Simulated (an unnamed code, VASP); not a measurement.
Two plane-wave programs on TiB2

INCAR

```
SYSTEM = TiB2
ALGO = Normal
EDIFF = 1E-6
ENCUT = 520
GGA = PE
ISIF = 2
ISMEAR = 0
LASPH = .True.
LCHARG = .False.
LREAL = .False.
LWAVE = .False.
NBANDS = 27
NELM = 80
PREC = Accurate
SIGMA = 0.1
```

File KPOINTS:

```
k-points
0
Gamma
  8 8 8
  0 0 0
```

The input POSCAR:

```
TiB2
1.0
   -1.5477255700      1.5477255700      5.3814035451
    1.5477255700     -1.5477255700      5.3814035451
    1.5477255700      1.5477255700     -5.3814035451
Ti B
2 4
Direct
    0.0000000000      0.0000000000      0.0000000000
    0.7500000000      0.2500000000      0.5000000000
    0.4165000000      0.4165000000      0.0000000000
    0.1665000000      0.6665000000      0.5000000000
    0.3335000000      0.8335000000      0.5000000000
    0.5835000000      0.5835000000      0.0000000000
```

Input for the unnamed code:

```yaml
crystal:
  lattice:
    - [-1.54772557, 1.54772557, 5.3814035451]
    - [1.54772557, -1.54772557, 5.3814035451]
    - [1.54772557, 1.54772557, -5.3814035451]
  atoms:
    - { symbol: Ti, position: [0.0, 0.0, 0.0] }
    - { symbol: Ti, position: [0.75, 0.25, 0.5] }
    - { symbol: B, position: [0.4165, 0.4165, 0.0] }
    - { symbol: B, position: [0.1665, 0.6665, 0.5] }
    - { symbol: B, position: [0.3335, 0.8335, 0.5] }
    - { symbol: B, position: [0.5835, 0.5835, 0.0] }
basis:
  ecutwfc: 420
kpoints:
  mp_grid: { grid: [8, 8, 8] }
hamiltonian:
  xc: pbe
scf:
  occupations: { method: gaussian, width: 0.1 }
  lower_state_search: "off"
output:
  forces: true
  stress: true
  eigenvalues: true
```

Alike in both runs: task single point; functional PBE; k mesh 8 × 8 × 8; occupations gaussian, width 0.1 eV; no spin polarisation.

|  | VASP | unnamed code |
| --- | --- | --- |
| version | VASP 6.6.1 | unnamed code |
| potentials or method | VASP PAW PBE potentials, release 64 (Ti_sv, B) | scalar-relativistic, plane waves, PAW |
| plane-wave cutoff (eV) | 520 | 420 |
| valence electrons in the cell | 36 | 36 |

|  | VASP | unnamed code | unnamed code less VASP |
| --- | --- | --- | --- |
| gap on the k mesh at the Fermi level (eV) | none | none | - |
| pressure (GPa) | -2.9 | -3.1 | -0.14 |
| traceless stress, the component that is largest in VASP (GPa) | -9.25 | -9.26 | -0.017 |
| rms of the force components (eV/Å) | 0.102 | 0.102 | -0.0002 |

Atom by atom the forces differ by 0.000 eV/Å (rms over components). A gap of «none» marks a metal or a gap that the smearing closes.

Run times:

- unnamed code: 2 s of wall time on 1 thread of an Intel Xeon 6975P-C (Granite Rapids), started by `dft run input.yaml --threads 1 --pin off --max-ram 2560MiB --backend cpu --events-out ev --progress --plain --runs-dir out`.

Each time is that of a single run on a host shared with other jobs, which can slow it. A run may also have computed things that aren't shown. The unnamed code was a development build.
